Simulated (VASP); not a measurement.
Here is a VASP 6.6.1 calculation.

File INCAR:

```
PREC = Accurate ; ENCUT = 660
EDIFF = 1E-8 ; ISMEAR = 0
SIGMA = 0.01 ; LREAL = False
LASPH = True ; NELM = 120
ALGO = Normal ; ISIF = 2
LWAVE = False ; LCHARG = False
METAGGA = R2SCAN ; LMIXTAU = True
NBANDS = 11 ; IBRION = 6
NFREE = 2 ; POTIM = 0.015
NSW = 1 ; GGA_COMPAT = False
```

The input KPOINTS:

```
regular mesh
0
Gamma
  10 10 10
```

File POSCAR:

```
BN
1.0
    0.0000000000      1.8076000000      1.8076000000
    1.8076000000      0.0000000000      1.8076000000
    1.8076000000      1.8076000000      0.0000000000
B N
1 1
Direct
    0.0000000000      0.0000000000      0.0000000000
    0.2500000000      0.2500000000      0.2500000000
```

Potentials or basis: VASP PAW PBE potentials, release 64 (B, N).

Run with:

```bash
$ cat potpaw_PBE.64/B/POTCAR potpaw_PBE.64/N/POTCAR > POTCAR
$ mpirun -np 1 vasp_std > vasp.out
```

Question: Predict the highest phonon frequency at Γ, LO-TO splitting left out.

Answer: 1039 cm⁻¹.

Phonon frequencies in cm⁻¹ (negative: imaginary):
```
              q point           frequencies
(0.000, 0.000, 0.000)  0 0 0 1039 1039 1039
```

Time and hardware: the r2SCAN phonon run behind this took 6.8 min of wall time on one MPI rank of Intel Xeon 8481C. The host was shared, so the time is rough.
